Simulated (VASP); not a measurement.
# Mo6CO: single point with PBE

Mo6CO, a slab with vacuum:

```
Mo C O
1.0
     4.46958    0.00000    0.00000
    -2.23479    3.87077    0.00000
     0.00000    0.00000   22.25957
Mo C O
6 1 1
Direct
  0.66667 0.33333 0.17970
  0.33333 0.66667 0.22068
  0.00000 0.00000 0.26167
  0.66667 0.33333 0.29905
  0.33333 0.66667 0.33552
  0.00000 0.00000 0.37106
  0.16667 0.33333 0.51347
  0.29643 0.59287 0.53952
```

```
Program                : VASP 6.6.1
Task                   : single point
Functional             : PBE
Potentials or basis    : VASP PAW PBE potentials, release 64 (Mo_sv, C_h, O_h)
Cutoff                 : 1000 eV
k mesh                 : 6 × 6 × 1
Occupations            : gaussian, width 0.1 eV
Spin                   : no spin polarisation
Dipole correction      : yes
Further INCAR settings : ALGO = Normal; EDIFF = 1e-06; NBANDS = 57; NELMDL = -8
```

```yaml
Largest_force: 2.290 eV/Å
Band_gap_on_the_k_mesh: zero (bands 47 and 48 overlap by 0.06 eV)
```

Forces in eV/Å, atoms in the order of the input:
```
Mo   0.000 -0.003  1.430
Mo   0.000  0.003 -0.213
Mo   0.000 -0.003 -1.455
Mo   0.000  0.003 -0.149
Mo   0.000  0.000  0.098
Mo   0.000  0.066  0.482
C    0.000  1.959  0.875
O    0.000 -2.026 -1.067
```

Levels at points of the mesh, in eV from the Fermi level:
```tsv
k point	band 45	band 46	band 47	band 48	band 49	band 50
(0.00, 0.00, 0.00)	-1.22	-1.22	-0.94	-0.02	1.07	1.13
(0.50, 0.00, 0.00)	-0.66	-0.36	0.03	0.06	0.18	0.68
(0.00, 0.50, 0.00)	-0.64	-0.39	0.03	0.06	0.19	0.69
```

Wall time 84 min on 1 thread of Intel(R) Xeon(R) Platinum 8488C (Sapphire Rapids), on a shared host, peak memory 1.4 GiB.
